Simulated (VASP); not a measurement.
# Ru (I4_1/amd) in VASP: notebook

The runs below take Ru through relaxation of shape and atoms at fixed volume, with PBE.

Program: VASP 6.6.1. These are calculated values, not measurements. Logs are shortened: lines on timing, memory, paths and dates and some standing lists are left out, and cuts for length are marked.

### 1 The cell of the first run

Symmetry: I4_1/amd, No. 141, tetragonal system. The conventional cell has a = 4.205 Å, b = 4.205 Å, c = 2.452 Å, α = 90.00°, β = 90.00°, γ = 90.00°. Ru (site symmetry -4m2) has 10 Ru at 2.19 to 2.79 Å within 2.9 Å.

### 2 Relaxation of shape and atoms at fixed volume, PBE

Contents of INCAR:

```
SYSTEM = Ru
PREC = Accurate
ENCUT = 500
EDIFF = 1E-7
ISMEAR = -1
SIGMA = 0.1
LREAL = .FALSE.
LASPH = .TRUE.
NELM = 120
ALGO = Normal
ISIF = 4
LWAVE = .FALSE.
LCHARG = .FALSE.
GGA = PE
IBRION = 2
NSW = 50
EDIFFG = -0.005
GGA_COMPAT = .FALSE.
NELMIN = 4
```

Contents of KPOINTS:

```
Automatic mesh
0
G
  17 17 17
  0 0 0
```

Contents of POSCAR:

```
Ru
1.0
   -2.1024158281      2.1024158281      1.2260710851
    2.1024158281     -2.1024158281      1.2260710851
    2.1024158281      2.1024158281     -1.2260710851
Ru
2
Direct
   -0.3750000000     -0.1250000000     -0.2500000000
    0.3750000000      0.1250000000      0.2500000000
```

Potentials or basis: VASP PAW PBE potentials, release 64 (Ru_pv).

Launch:

```console
> cat potpaw_PBE.64/Ru_pv/POTCAR > POTCAR
> mpirun -np 1 vasp_std > vasp.out
```

OUTCAR:

```text
SYSTEM = Ru
   PREC = Accurate
   ENCUT = 500
   EDIFF = 1E-7
   ISMEAR = -1
   LREAL = .FALSE.
   LASPH = .TRUE.
   NELM = 120
   ISIF = 4
   GGA = PE
   IBRION = 2
   NSW = 50
   EDIFFG = -0.005
   NELMIN = 4

 ion  position               nearest neighbor table
   1  0.625  0.875  0.750-   2 2.19   2 2.19   2 2.19   2 2.19   2 2.79   2 2.79   2 2.79   2 2.79

   2  0.375  0.125  0.250-   1 2.19   1 2.19   1 2.19   1 2.19   1 2.79   1 2.79   1 2.79   1 2.79

  LATTYP: Found a body centered tetragonal cell.
 ALAT       =     4.2048316562
 C/A-ratio  =     0.5831724955

  Lattice vectors:

 A1 = (  -2.1024158281,   2.1024158281,   1.2260710851)
 A2 = (   2.1024158281,  -2.1024158281,   1.2260710851)
 A3 = (   2.1024158281,   2.1024158281,  -1.2260710851)

Analysis of symmetry for initial positions (statically):
=====================================================================
 Subroutine PRICEL returns:
 Original cell was already a primitive cell.

 Routine SETGRP: Setting up the symmetry group for a
 body centered tetragonal supercell.

 Subroutine GETGRP returns: Found 16 space group operations
 (whereof  4 operations were pure point group operations)
 out of a pool of 16 trial point group operations.

The static configuration has the point symmetry C_2h.
 The point group associated with its full space group is D_4h.

Analysis of symmetry for dynamics (positions and initial velocities):
=====================================================================
 Subroutine PRICEL returns:
 Original cell was already a primitive cell.

 Routine SETGRP: Setting up the symmetry group for a
 body centered tetragonal supercell.

 Subroutine GETGRP returns: Found 16 space group operations
 (whereof  4 operations were pure point group operations)
 out of a pool of 16 trial point group operations.

The dynamic configuration has the point symmetry C_2h.
 The point group associated with its full space group is D_4h.

 Subroutine INISYM returns: Found 16 space group operations
 (whereof  4 operations are pure point group operations),
 and found     1 'primitive' translations

----------------------------------------------------------------------------------------

                                     Primitive cell

  volume of cell :      21.6777

  direct lattice vectors                    reciprocal lattice vectors
    -2.102415828  2.102415828  1.226071085     0.000000000  0.237821649  0.407806697
     2.102415828 -2.102415828  1.226071085     0.237821649  0.000000000  0.407806697
     2.102415828  2.102415828 -1.226071085     0.237821649  0.237821649  0.000000000

  length of vectors
     3.216139757  3.216139757  3.216139757     0.472086263  0.472086263  0.336330602

  position of ions in fractional coordinates (direct lattice)
     0.625000000  0.875000000  0.750000000
     0.375000000  0.125000000  0.250000000

  ion indices of the primitive-cell ions
   primitive index   ion index
                 1           1
                 2           2

----------------------------------------------------------------------------------------

 KPOINTS: Automatic mesh

Automatic generation of k-mesh.
 Grid dimensions read from file:
 generate k-points for:   17   17   17

 Generating k-lattice:

  Cartesian coordinates                     Fractional coordinates (reciprocal lattice)
     0.000000000  0.013989509  0.023988629     0.058823529  0.000000000 -0.000000000
     0.013989509  0.000000000  0.023988629     0.000000000  0.058823529 -0.000000000
     0.013989509  0.013989509  0.000000000     0.000000000  0.000000000  0.058823529

  Length of vectors
     0.027769780  0.027769780  0.019784153

  Shift w.r.t. Gamma in fractional coordinates (k-lattice)
     0.000000000  0.000000000  0.000000000

 Subroutine IBZKPT returns following result:
 ===========================================

 Found    405 irreducible k-points:

 Following reciprocal coordinates:
            Coordinates               Weight
  0.000000  0.000000  0.000000      1.000000
  0.058824 -0.000000  0.000000      8.000000
  0.117647 -0.000000  0.000000      8.000000
  0.176471 -0.000000  0.000000      8.000000
  0.235294 -0.000000  0.000000      8.000000
  0.294118 -0.000000  0.000000      8.000000
[... 16 lines left out ...]
 -0.176471  0.058824  0.000000     16.000000
 -0.117647  0.058824 -0.000000     16.000000
 [... further k-points ...]
   k-points           NKPTS =    405   k-points in BZ     NKDIM =    405   number of bands    NBANDS=     18
   number of dos      NEDOS =    301   number of ions     NIONS =      2
   total plane-waves  NPLWV =  13824
   dimension x,y,z NGX =    24 NGY =   24 NGZ =   24
   dimension x,y,z NGXF=    48 NGYF=   48 NGZF=   48
   ions per type =               2
   NGX,Y,Z   is equivalent  to a cutoff of  12.41, 12.41, 12.41 a.u.
   NGXF,Y,Z  is equivalent  to a cutoff of  24.81, 24.81, 24.81 a.u.
 SYSTEM =  Ru
   PREC   = accura    normal or accurate (medium, high low for compatibility)
   ISTART =      0    job   : 0-new  1-cont  2-samecut
   ICHARG =      2    charge: 1-file 2-atom 10-const
   ISPIN  =      1    spin polarized calculation?
   LNONCOLLINEAR =      F non collinear calculations
   LSORBIT =      F    spin-orbit coupling
   LASPH  =      T    aspherical Exc in radial PAW
   ENCUT  =  500.0 eV  36.75 Ry    6.06 a.u.   5.86  5.86  5.86*2*pi/ulx,y,z
   NELM   =    120;   NELMIN=  4; NELMDL= -5     # of ELM steps
   EDIFF  = 0.1E-06   stopping-criterion for ELM
   LREAL  =      F    real-space projection
   EDIFFG = -.5E-02   stopping-criterion for IOM
   NSW    =     50    number of steps for IOM
   IBRION =      2    ionic relax: 0-MD 1-quasi-New 2-CG
   NFREE  =      1    steps in history (QN), initial steepest desc. (CG)
   ISIF   =      4    stress and relaxation
   ISYM   =      2    0-nonsym 1-usesym 2-fastsym
   POTIM  = 0.5000    time-step for ionic-motion
   TEBEG  =    0.0;   TEEND  =   0.0 temperature during run
   PSTRESS=    0.0 pullay stress
   NELECT =      28.0000    total number of electrons
   NUPDOWN=      -1.0000    fix difference up-down
   EMIN   =  10.00;   EMAX   =-10.00  energy-range for DOS
   EFERMI =   0.00;   METHOD = LEGACY
   ISMEAR =    -1;   SIGMA  =   0.10  broadening in eV -4-tet -1-fermi 0-gaus
   EFERMI_NEDOS =   21; number of points for ismear=-14 and -15
   IALGO  =     38    algorithm
   IMIX   =      4    mixing-type and parameters
     AMIX     =   0.40;   BMIX     =  1.00
     AMIX_MAG =   1.60;   BMIX_MAG =  1.00
  volume/ion in A,a.u.               =      10.84        73.14
  Fermi-wavevector in a.u.,A,eV,Ry     =   1.782885  3.369163 43.248529  3.178677
  Thomas-Fermi vector in A             =   2.847184
   LORBIT       =      0    0 simple, 1 ext, 2 COOP (PROOUT), +10 PAW based schemes
   GGA     = PE    functional components
   LHFCALC =     F    Hartree Fock is set to
   AEXX    =    0.0000 exact exchange contribution
   IVDW    =     0    specifies the selected vdW correction
   LEPSILON=     F    determine dielectric tensor
   LRPA    =     F    only Hartree local field effects (RPA)
 conjugate gradient relaxation of ions
 non-spin polarized calculation
  energy-cutoff  :      500.00
  volume of cell :       21.68
 maximum number of plane-waves:       566
   NGX = 11   NGY = 11   NGZ = 11

--------------------------------------- Ionic step        1  -------------------------------------------

 number of electron      27.9999993 magnetization

 Free energy of the ion-electron system (eV)
  ---------------------------------------------------
  ext. energy  EPLUGINS =         0.00000000
  ---------------------------------------------------
  free energy    TOTEN  =       -12.59960095 eV

  energy without entropy =      -12.52280741  energy(sigma->0) =      -12.56120418

------------------------ aborting loop because EDIFF is reached ----------------------------------------

  FORCE on cell =-STRESS in cart. coord.  units (eV):
  Direction    XX          YY          ZZ          XY          YZ          ZX
  --------------------------------------------------------------------------------------
  -------------------------------------------------------------------------------------
  Total       28.6751308     28.6751308     22.2602891      0.0000000     -0.0000000     -0.0000000
  in kB     2119.3520928   2119.3520928   1645.2371475      0.0000000     -0.0000000     -0.0000000
  external PRESSURE =    1961.3137777 kB  Pullay stress =       0.0000000 kB
[... 165 lines left out ...]
  energy  without entropy=      -12.6726867640  energy(sigma->0) =      -12.71305746

--------------------------------------- Ionic step        6  -------------------------------------------

 number of electron      28.0000005 magnetization

 Free energy of the ion-electron system (eV)
  ---------------------------------------------------
  ext. energy  EPLUGINS =         0.00000000
  ---------------------------------------------------
  free energy    TOTEN  =       -12.75343012 eV

  energy without entropy =      -12.67275464  energy(sigma->0) =      -12.71309238

 E-fermi :  17.6398     XC(G=0): -15.4458

 val. band max:       17.6390386880   @ k =  -0.2941  -0.2941   0.1765
 cond. band min:      17.6407220309   @ k =  -0.1765  -0.4118   0.1176
 fundamental gap:      0.0016833429
 Fermi energy:        17.6398478278

 k-point     1 :       0.0000    0.0000    0.0000
  band No.  band energies     occupation
      1     -27.2053      2.00000
      2     -27.2053      2.00000
      3     -24.9609      2.00000
      4     -24.9294      2.00000
      5     -24.7995      2.00000
      6     -24.7995      2.00000
[... 10 lines left out ...]
     17      22.7483      0.00000
     18      26.1122      0.00000
[... 466 lines left out ...]
      2     -27.1199      2.00000
      3     -25.1057      2.00000
      4     -25.0050      2.00000
      5     -24.8509      2.00000
      6     -24.7835      2.00000
[... 10 lines left out ...]
     17      21.8519      0.00000
     18      26.0666      0.00000

 [... further k-points ...]

------------------------ aborting loop because EDIFF is reached ----------------------------------------

  FORCE on cell =-STRESS in cart. coord.  units (eV):
  Direction    XX          YY          ZZ          XY          YZ          ZX
  --------------------------------------------------------------------------------------
  -------------------------------------------------------------------------------------
  Total       25.6862040     25.6862040     25.6856018     -0.0000000      0.0000000      0.0000000
  in kB     1898.4433124   1898.4433124   1898.3988011     -0.0000000      0.0000000      0.0000000
  external PRESSURE =    1898.4284753 kB  Pullay stress =       0.0000000 kB
[... 17 lines left out ...]
  FREE ENERGIE OF THE ION-ELECTRON SYSTEM (eV)
  ---------------------------------------------------
  free  energy   TOTEN  =       -12.7534301151 eV

  energy  without entropy=      -12.6727546377  energy(sigma->0) =      -12.71309238

 reached required accuracy - stopping structural energy minimisation
```

Run time: 13 min. Hardware: 1 thread of Oxide Virtual Turin-like, shared host; peak memory 0.21 GiB.

Results:

```
Free energy               : -12.7534 eV
Energy gained by relaxing : 76.9 meV/atom
Ionic steps               : 6
Pressure after relaxing   : 189.8 GPa
Band gap on the k mesh    : zero (bands 14 and 15 overlap by 2.22 eV)
```

Step by step:
| step | energy change (eV) | largest force (eV/Å) | pressure (GPa) | volume (Å³) |
| --- | --- | --- | --- | --- |
| 1 | 0.0000 | 0.0000 | 196.13 | 21.68 |
| 2 | 0.0963 | 0.0000 | 193.11 | 21.68 |
| 3 | -0.1538 | 0.0000 | 189.89 | 21.68 |
| 4 | -0.1538 | 0.0000 | 189.84 | 21.68 |
| 5 | -0.1538 | 0.0000 | 189.85 | 21.68 |
| 6 | -0.1538 | 0.0000 | 189.84 | 21.68 |

Final structure:
```
Ru
1.0
    -2.15407    2.15407    1.16797
     2.15407   -2.15407    1.16797
     2.15407    2.15407   -1.16797
Ru
2
Direct
  0.62500 0.87500 0.75000
  0.37500 0.12500 0.25000
```

Levels at points of the mesh, in eV from the Fermi level:
| k point | band 11 | band 12 | band 13 | band 14 | band 15 | band 16 | band 17 | band 18 |
| --- | --- | --- | --- | --- | --- | --- | --- | --- |
| (0.00, 0.00, 0.00) | -5.90 | -0.56 | -0.56 | -0.47 | -0.47 | 3.09 | 5.11 | 8.47 |

### 3 Relaxation of shape and atoms at fixed volume, PBE

Contents of INCAR:

```
  ALGO = Normal
  EDIFF = 1E-7
  EDIFFG = -0.005
  ENCUT = 500
  GGA = PE
  GGA_COMPAT = F
  IBRION = 2
  ISIF = 4
  ISMEAR = -1
  LASPH = T
  LCHARG = F
  LREAL = F
  LWAVE = F
  NELM = 120
  NELMIN = 4
  NSW = 50
  PREC = Accurate
  SIGMA = 0.1
```

Contents of KPOINTS:

```
k-points
0
Gamma
  17 17 17
```

POSCAR is that of step 2.

Potentials or basis: VASP PAW PBE potentials, release 64 (Ru_pv).

Launch:

```console
> cat potpaw_PBE.64/Ru_pv/POTCAR > POTCAR
> mpirun -np 1 vasp_std > vasp.out
```

Wall time 12 min (1 thread of Oxide Virtual Turin-like, shared host); peak memory 0.21 GiB.

Results (log left out):

```yaml
Free_energy: -12.7534 eV
Energy_gained_by_relaxing: 76.9 meV/atom
Ionic_steps: 6
Pressure_after_relaxing: 189.8 GPa
Band_gap_on_the_k_mesh: zero (bands 14 and 15 overlap by 2.22 eV)
```

Step by step:
```
step  energy change (eV)  largest force (eV/Å)  pressure (GPa)  volume (Å³)
   1              0.0000                0.0000          196.13        21.68
   2              0.0963                0.0000          193.11        21.68
   3             -0.1538                0.0000          189.89        21.68
   4             -0.1538                0.0000          189.84        21.68
   5             -0.1538                0.0000          189.85        21.68
   6             -0.1538                0.0000          189.84        21.68
```

Final structure:
```
Ru
1.0
    -2.15407    2.15407    1.16797
     2.15407   -2.15407    1.16797
     2.15407    2.15407   -1.16797
Ru
2
Cartesian
  2.1541 1.0770 0.8760
  0.0000 1.0770 0.2920
```

Levels at points of the mesh, in eV from the Fermi level:
| k point | band 10 | band 11 | band 12 | band 13 | band 14 | band 15 | band 16 | band 17 | band 18 |
| --- | --- | --- | --- | --- | --- | --- | --- | --- | --- |
| (0.00, 0.00, 0.00) | -6.49 | -5.90 | -0.56 | -0.56 | -0.47 | -0.47 | 3.09 | 5.11 | 8.47 |
